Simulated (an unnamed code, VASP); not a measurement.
**NaCl in VASP and in the unnamed code**

File POSCAR:

```
NaCl
1.0
    0.0524665221      2.8114432507      2.8114432507
    2.8114432507      0.0524665221      2.8114432507
    2.8114432507      2.8114432507      0.0524665221
Na Cl
1 1
Direct
    0.0000000000      0.0000000000      0.0000000000
    0.5000000000      0.5000000000      0.5000000000
```

Contents of INCAR.step1:

```
SYSTEM = NaCl
ALGO = Normal
EDIFF = 1E-4
ENCUT = 520
GGA = PE
ISMEAR = 0
LASPH = .True.
LCHARG = .False.
LREAL = .False.
LWAVE = .True.
NBANDS = 14
NELM = 80
PREC = Accurate
SIGMA = 0.01
```

Contents of INCAR.step2:

```
SYSTEM = NaCl
ALGO = Normal
EDIFF = 1E-6
ENCUT = 520
ISIF = 2
ISMEAR = 0
ISTART = 1
LASPH = .True.
LCHARG = .False.
LMIXTAU = .True.
LREAL = .False.
LWAVE = .False.
METAGGA = R2SCAN
NBANDS = 14
NELM = 80
PREC = Accurate
SIGMA = 0.01
```

KPOINTS

```
k-points
0
Gamma
  8 8 8
  0 0 0
```

Input for the unnamed code:

```yaml
crystal:
  lattice:
    - [0.0524665221, 2.8114432507, 2.8114432507]
    - [2.8114432507, 0.0524665221, 2.8114432507]
    - [2.8114432507, 2.8114432507, 0.0524665221]
  atoms:
    - { symbol: Na, position: [0.0, 0.0, 0.0] }
    - { symbol: Cl, position: [0.5, 0.5, 0.5] }
kpoints:
  mp_grid: { grid: [8, 8, 8] }
  band_path:
    path:
      - [0.0, 0.0, 0.0]
      - [0.5, 0.0, 0.5]
      - [0.625, 0.25, 0.625]
      - [0.375, 0.375, 0.75]
      - [0.5, 0.5, 0.5]
      - [0.5, 0.25, 0.75]
    npoints: 1
hamiltonian:
  xc: r2scan
scf:
  occupations: { method: fixed }
  n_extra_bands: 4
output:
  forces: true
  stress: true
  eigenvalues: true
```

Change from the starting cell: epitaxial_111 strain -1.6%.

Alike in both runs: task single point; functional r2SCAN; k mesh 8 × 8 × 8; no spin polarisation.

|  | VASP | unnamed code |
| --- | --- | --- |
| version | VASP 6.6.1 | unnamed code |
| potentials or method | VASP PAW PBE potentials, release 64 (Na_pv, Cl) | plane waves, PAW |
| plane-wave cutoff (eV) | 520 | 500 |
| occupations | gaussian, width 0.01 eV | fixed |
| valence electrons in the cell | 14 | 16 |

The unnamed code gave:

* gap on the k mesh at the Fermi level (eV): 6.01
* pressure (GPa): 0.6
* traceless stress, the component that is largest in VASP (GPa): -0.27

Task: Which values does VASP return?

Result: gap on the k mesh at the Fermi level (eV): 6.04; pressure (GPa): 0.4; traceless stress, the component that is largest in VASP (GPa): -0.30.

VASP's potentials were made for PBE, not for r2SCAN. VASP's potentials hold 14 valence electrons a cell and the unnamed code's 16, so a difference there can come from the potentials and not from the codes.
